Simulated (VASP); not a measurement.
# KCl: elastic constants with PBE

Crystal: KCl.

```xyz
2
Lattice="0.0000 3.1465 3.1465 3.1465 0.0000 3.1465 3.1465 3.1465 0.0000" Properties=species:S:1:pos:R:3 pbc="T T T"
K     0.0000    0.0000    0.0000
Cl    3.1465    3.1465    3.1465
```

```json
{
 "Program": "VASP 6.6.1",
 "Task": "elastic constants",
 "Functional": "PBE",
 "Potentials or basis": "VASP PAW PBE potentials, release 64 (K_sv, Cl)",
 "Cutoff": "500 eV",
 "k mesh": "6 × 6 × 6",
 "Occupations": "gaussian, width 0.01 eV",
 "Spin": "no spin polarisation",
 "Dipole correction": "no",
 "Ions in elastic constants": "relaxed",
 "Further INCAR settings": "ALGO = Normal; EDIFF = 1e-08; NBANDS = 15; IBRION = 6; POTIM = 0.015; NSW = 1; ISIF = 3"
}
```

```yaml
Elastic_constants_C11_C12_C44: 46, 7, 6 GPa
Voigt_bulk_modulus: 20 GPa
Highest_phonon_frequency_at_Γ_LO-TO_splitting_left_out: 140 cm⁻¹
```

Phonon frequencies in cm⁻¹ (negative: imaginary):
```csv
q point,frequencies
"(0.000, 0.000, 0.000)",0 0 0 140 140 140
```

Elastic tensor in Voigt notation (GPa, in the Cartesian axes of the cell as first typed):
```
46  7  7  0  0  0
 7 46  7  0  0  0
 7  7 46  0  0  0
 0  0  0  6  0  0
 0  0  0  0  6  0
 0  0  0  0  0  6
```

Clamped-ion elastic tensor (GPa):
```
46  7  7  0  0  0
 7 46  7  0  0  0
 7  7 46  0  0  0
 0  0  0  6  0  0
 0  0  0  0  6  0
 0  0  0  0  0  6
```

Note on the elastic constants: the cell is under a pressure of 0.77 GPa, the mean of the first three numbers on the first "in kB" line of OUTCAR. VASP's IBRION = 6 tables leave the pressure out of the nine constants of the upper-left block (C11, C12, …, C33). This is a convention, and it matters only for a stressed cell: the moduli and the test of stability need the slopes of stress against strain, which include it. So 0.77 GPa was added to those nine, and the others, such as C44, are unchanged. That makes C11 46 GPa in place of 45, and the Voigt bulk modulus 20 GPa in place of 19.

Wall time 5.3 min on 1 thread of Intel Xeon 8481C (shared host), peak memory 0.25 GiB.
